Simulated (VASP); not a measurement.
# GaAs in VASP: notebook

Runs on GaAs. Level: PBE+D3(BJ). Tasks: single point.

Program: VASP 6.6.1. These are calculated values, not measurements. Logs are shortened: lines on timing, memory, paths and dates and some standing lists are left out, and cuts for length are marked.

### 1 The cell of the first run

The cell holds a slab with vacuum, 2 atoms: a = 4.161 Å, b = 4.161 Å, c = 28.000 Å, α = 90.00°, β = 90.00°, γ = 120.00°.

### 2 Single point, PBE+D3(BJ)

The input, INCAR:

```
  ALGO = Normal
  DIPOL = 0.5 0.5 0.500
  EDIFF = 1E-6
  ENCUT = 400
  GGA = PE
  GGA_COMPAT = False
  IDIPOL = 3
  ISIF = 2
  ISMEAR = 0
  IVDW = 12
  LASPH = True
  LCHARG = False
  LDIPOL = True
  LREAL = False
  LWAVE = False
  NBANDS = 16
  NELM = 120
  NELMDL = -8
  PREC = Accurate
  SIGMA = 0.02
```

The input, KPOINTS:

```
k-points
0
Gamma
  9 9 1
```

The input, POSCAR:

```
GaAs
1.0
    4.1610000000      0.0000000000      0.0000000000
   -2.0805000000      3.6035317051      0.0000000000
    0.0000000000      0.0000000000     28.0000000000
Ga As
1 1
Direct
    0.3333333333      0.6666666667      0.5000000000
    0.6666666667      0.3333333333      0.5000000000
```

Potentials or basis: VASP PAW PBE potentials, release 64 (Ga_d, As).

Command:

```sh
$ cat potpaw_PBE.64/Ga_d/POTCAR potpaw_PBE.64/As/POTCAR > POTCAR
$ mpirun -np 1 vasp_std > vasp.out
```

OUTCAR:

```text
EDIFF = 1E-6
   ENCUT = 400
   GGA = PE
   ISIF = 2
   ISMEAR = 0
   IVDW = 12
   LASPH = True
   LREAL = False
   NELM = 120
   NELMDL = -8
   PREC = Accurate
 IVDW          = 12

 ion  position               nearest neighbor table
   1  0.333  0.667  0.500-   2 2.40   2 2.40   2 2.40
   2  0.667  0.333  0.500-   1 2.40   1 2.40   1 2.40

  LATTYP: Found a hexagonal cell.
 ALAT       =     4.1610000000
 C/A-ratio  =     6.7291516462

  Lattice vectors:

 A1 = (   4.1610000000,   0.0000000000,   0.0000000000)
 A2 = (  -2.0805000000,   3.6035317051,   0.0000000000)
 A3 = (   0.0000000000,   0.0000000000,  28.0000000000)

Analysis of symmetry for initial positions (statically):
=====================================================================
 Subroutine PRICEL returns:
 Original cell was already a primitive cell.

 Routine SETGRP: Setting up the symmetry group for a
 hexagonal supercell.

 Subroutine GETGRP returns: Found 12 space group operations
 (whereof 12 operations were pure point group operations)
 out of a pool of 24 trial point group operations.

The static configuration has the point symmetry D_3h.

Analysis of symmetry for dynamics (positions and initial velocities):
=====================================================================
 Subroutine PRICEL returns:
 Original cell was already a primitive cell.

 Routine SETGRP: Setting up the symmetry group for a
 hexagonal supercell.

 Subroutine GETGRP returns: Found 12 space group operations
 (whereof 12 operations were pure point group operations)
 out of a pool of 24 trial point group operations.

The dynamic configuration has the point symmetry D_3h.

 Subroutine INISYM returns: Found 12 space group operations
 (whereof 12 operations are pure point group operations),
 and found     1 'primitive' translations

----------------------------------------------------------------------------------------

                                     Primitive cell

  volume of cell :     419.8403

  direct lattice vectors                    reciprocal lattice vectors
     4.161000000  0.000000000  0.000000000     0.240326845  0.138752768  0.000000000
    -2.080500000  3.603531705  0.000000000     0.000000000  0.277505537  0.000000000
     0.000000000  0.000000000 28.000000000     0.000000000  0.000000000  0.035714286

  length of vectors
     4.161000000  4.161000000 28.000000000     0.277505537  0.277505537  0.035714286

  position of ions in fractional coordinates (direct lattice)
     0.333333333  0.666666667  0.500000000
     0.666666667  0.333333333  0.500000000

  ion indices of the primitive-cell ions
   primitive index   ion index
                 1           1
                 2           2

----------------------------------------------------------------------------------------

 KPOINTS: k-points

Automatic generation of k-mesh.
 Grid dimensions read from file:
 generate k-points for:    9    9    1

 Generating k-lattice:

  Cartesian coordinates                     Fractional coordinates (reciprocal lattice)
     0.026702983  0.015416974  0.000000000     0.111111111  0.000000000  0.000000000
     0.000000000  0.030833949  0.000000000     0.000000000  0.111111111  0.000000000
     0.000000000  0.000000000  0.035714286     0.000000000  0.000000000  1.000000000

  Length of vectors
     0.030833949  0.030833949  0.035714286

  Shift w.r.t. Gamma in fractional coordinates (k-lattice)
     0.000000000  0.000000000  0.000000000

 Subroutine IBZKPT returns following result:
 ===========================================

 Found     12 irreducible k-points:

 Following reciprocal coordinates:
            Coordinates               Weight
  0.000000  0.000000  0.000000      1.000000
  0.111111  0.000000  0.000000      6.000000
  0.222222 -0.000000  0.000000      6.000000
  0.333333 -0.000000  0.000000      6.000000
  0.444444 -0.000000  0.000000      6.000000
  0.111111  0.111111  0.000000      6.000000
  0.222222  0.111111  0.000000     12.000000
  0.333333  0.111111  0.000000     12.000000
  0.444444  0.111111  0.000000      6.000000
  0.222222  0.222222  0.000000      6.000000
  0.333333  0.222222  0.000000     12.000000
  0.333333  0.333333  0.000000      2.000000
   k-points           NKPTS =     12   k-points in BZ     NKDIM =     12   number of bands    NBANDS=     16
   number of dos      NEDOS =    301   number of ions     NIONS =      2
   total plane-waves  NPLWV = 150528
   dimension x,y,z NGX =    28 NGY =   28 NGZ =  192
   dimension x,y,z NGXF=    56 NGYF=   56 NGZF=  384
   ions per type =               1   1
   NGX,Y,Z   is equivalent  to a cutoff of  11.19, 11.19, 11.40 a.u.
   NGXF,Y,Z  is equivalent  to a cutoff of  22.37, 22.37, 22.80 a.u.
 SYSTEM =  unknown system
   PREC   = accura    normal or accurate (medium, high low for compatibility)
   ISTART =      0    job   : 0-new  1-cont  2-samecut
   ICHARG =      2    charge: 1-file 2-atom 10-const
   ISPIN  =      1    spin polarized calculation?
   LNONCOLLINEAR =      F non collinear calculations
   LSORBIT =      F    spin-orbit coupling
   LASPH  =      T    aspherical Exc in radial PAW
   ENCUT  =  400.0 eV  29.40 Ry    5.42 a.u.   6.79  6.79 45.66*2*pi/ulx,y,z
   NELM   =    120;   NELMIN=  2; NELMDL= -8     # of ELM steps
   EDIFF  = 0.1E-05   stopping-criterion for ELM
   LREAL  =      F    real-space projection
   EDIFFG = 0.1E-04   stopping-criterion for IOM
   NSW    =      0    number of steps for IOM
   IBRION =     -1    ionic relax: 0-MD 1-quasi-New 2-CG
   NFREE  =      0    steps in history (QN), initial steepest desc. (CG)
   ISIF   =      2    stress and relaxation
   ISYM   =      2    0-nonsym 1-usesym 2-fastsym
   POTIM  = 0.5000    time-step for ionic-motion
   TEBEG  =    0.0;   TEEND  =   0.0 temperature during run
   PSTRESS=    0.0 pullay stress
   NELECT =      18.0000    total number of electrons
   NUPDOWN=      -1.0000    fix difference up-down
   EMIN   =  10.00;   EMAX   =-10.00  energy-range for DOS
   EFERMI =   0.00;   METHOD = LEGACY
   ISMEAR =     0;   SIGMA  =   0.02  broadening in eV -4-tet -1-fermi 0-gaus
   EFERMI_NEDOS =   21; number of points for ismear=-14 and -15
   IALGO  =     38    algorithm
   IMIX   =      4    mixing-type and parameters
     AMIX     =   0.40;   BMIX     =  1.00
     AMIX_MAG =   1.60;   BMIX_MAG =  1.00
  volume/ion in A,a.u.               =     209.92      1416.61
  Fermi-wavevector in a.u.,A,eV,Ry     =   0.572978  1.082771  4.466838  0.328303
  Thomas-Fermi vector in A             =   1.614071
   LORBIT       =      0    0 simple, 1 ext, 2 COOP (PROOUT), +10 PAW based schemes
   GGA     = PE    functional components
   LHFCALC =     F    Hartree Fock is set to
   AEXX    =    0.0000 exact exchange contribution
   IVDW    =    12    specifies the selected vdW correction
   LEPSILON=     F    determine dielectric tensor
   LRPA    =     F    only Hartree local field effects (RPA)
 non-spin polarized calculation
 Gauss-broadening in eV      SIGMA  =   0.02
  energy-cutoff  :      400.00
  volume of cell :      419.84
 maximum number of plane-waves:      7664
 NGX is ok and might be reduce to    28
   NGX = 13   NGY = 13   NGZ = 91

 dipolmoment           0.000000      0.000000      0.000000 electrons x Angstroem

 number of electron      18.0000006 magnetization

 dipolmoment           0.000000      0.000000     -0.000000 electrons x Angstroem

 Free energy of the ion-electron system (eV)
  ---------------------------------------------------
  ext. energy  EPLUGINS =         0.00000000
  ---------------------------------------------------
  free energy    TOTEN  =        -7.33207217 eV

  energy without entropy =       -7.33179355  energy(sigma->0) =       -7.33193286

 E-fermi :  -4.2004     XC(G=0):  -1.5276

 val. band max:       -4.3968477030   @ k =   0.3333   0.2222   0.0000
 cond. band min:      -4.2003933858   @ k =   0.3333   0.3333   0.0000
 fundamental gap:      0.1964543172
 Fermi energy:        -4.2003933858

 k-point     1 :       0.0000    0.0000    0.0000
  band No.  band energies     occupation
      1     -19.2477      2.00000
      2     -19.1449      2.00000
      3     -19.1449      2.00000
      4     -19.1108      2.00000
      5     -19.1108      2.00000
      6     -15.5660      2.00000
[... 8 lines left out ...]
     15       1.0049      0.00000
     16       1.3566      0.00000

 k-point     2 :       0.1111    0.0000    0.0000
  band No.  band energies     occupation
      1     -19.2433      2.00000
      2     -19.1466      2.00000
      3     -19.1406      2.00000
      4     -19.1121      2.00000
      5     -19.1110      2.00000
      6     -15.4644      2.00000
[... 8 lines left out ...]
     15       1.1486      0.00000
     16       1.3672      0.00000

 k-point     3 :       0.2222   -0.0000    0.0000
  band No.  band energies     occupation
      1     -19.2332      2.00000
      2     -19.1503      2.00000
      3     -19.1299      2.00000
      4     -19.1153      2.00000
      5     -19.1115      2.00000
      6     -15.1732      2.00000
[... 8 lines left out ...]
     15       1.5794      0.00000
     16       1.7935      0.00000

 k-point     4 :       0.3333   -0.0000    0.0000
  band No.  band energies     occupation
      1     -19.2242      2.00000
      2     -19.1528      2.00000
      3     -19.1189      2.00000
      4     -19.1177      2.00000
      5     -19.1121      2.00000
      6     -14.7525      2.00000
[... 8 lines left out ...]
     15       2.4264      0.00000
     16       2.7025      0.00000
[... 96 lines left out ...]
 k-point    10 :       0.2222    0.2222    0.0000
  band No.  band energies     occupation
      1     -19.2138      2.00000
      2     -19.1599      2.00000
      3     -19.1194      2.00000
      4     -19.1134      2.00000
      5     -19.1130      2.00000
      6     -14.5304      2.00000
[... 8 lines left out ...]
     15       2.7189      0.00000
     16       2.8173      0.00000

 k-point    11 :       0.3333    0.2222    0.0000
  band No.  band energies     occupation
      1     -19.2045      2.00000
      2     -19.1651      2.00000
      3     -19.1205      2.00000
      4     -19.1144      2.00000
      5     -19.1085      2.00000
      6     -14.2147      2.00000
[... 8 lines left out ...]
     15       3.5638      0.00000
     16       3.7100      0.00000

 k-point    12 :       0.3333    0.3333    0.0000
  band No.  band energies     occupation
      1     -19.1950      2.00000
      2     -19.1725      2.00000
      3     -19.1204      2.00000
      4     -19.1153      2.00000
      5     -19.1076      2.00000
      6     -14.0926      2.00000
[... 8 lines left out ...]
     15       3.3037      0.00000
     16       3.7713      0.00000

------------------------ aborting loop because EDIFF is reached ----------------------------------------

 vacuum level on the upper side and lower side of the slab       (xc-potential included)        -0.008        -0.008

 Edisp (eV)   -0.24726

 E8    (eV) :    -0.1176

  FORCE on cell =-STRESS in cart. coord.  units (eV):
  Direction    XX          YY          ZZ          XY          YZ          ZX
  --------------------------------------------------------------------------------------
  -------------------------------------------------------------------------------------
  Total      -1.25352    -1.25352    -0.06041     0.00000     0.00000     0.00000
  in kB      -4.78362    -4.78362    -0.23052     0.00000     0.00000     0.00000
  external pressure =       -3.27 kB  Pullay stress =        0.00 kB

 VOLUME and BASIS-vectors are now :
 -----------------------------------------------------------------------------
  energy-cutoff  :      400.00
  volume of cell :      419.84
      direct lattice vectors                 reciprocal lattice vectors
     4.161000000  0.000000000  0.000000000     0.240326845  0.138752768  0.000000000
    -2.080500000  3.603531705  0.000000000     0.000000000  0.277505537  0.000000000
     0.000000000  0.000000000 28.000000000     0.000000000  0.000000000  0.035714286

 POSITION                                       TOTAL-FORCE (eV/Angst)
 -----------------------------------------------------------------------------------
     -0.00000      2.40235     14.00000         0.000000      0.000000      0.000000
      2.08050      1.20118     14.00000        -0.000000      0.000000      0.000000
 -----------------------------------------------------------------------------------
    total drift:                               -0.000002      0.000001     -0.000000

  FREE ENERGIE OF THE ION-ELECTRON SYSTEM (eV)
  ---------------------------------------------------
  free  energy   TOTEN  =        -7.5793291181 eV

  energy  without entropy=       -7.5790505059  energy(sigma->0) =       -7.57918981

 vacuum level on the upper side and lower side of the slab         0.957         0.957
```

Wall time 1.9 min (1 thread of AMD EPYC (Zen 3), shared host); peak memory 0.37 GiB.

What came out:

| Item | Value |
| --- | --- |
| Free energy | -7.5793 eV |
| Band gap on the k mesh | zero (bands 9 and 10 overlap by 0.50 eV) |
| Dispersion energy per atom | -0.124 eV |

(Continued in part 2 of 2.)

The gap in the log of VASP goes by the Fermi energy; the results here count the filled bands.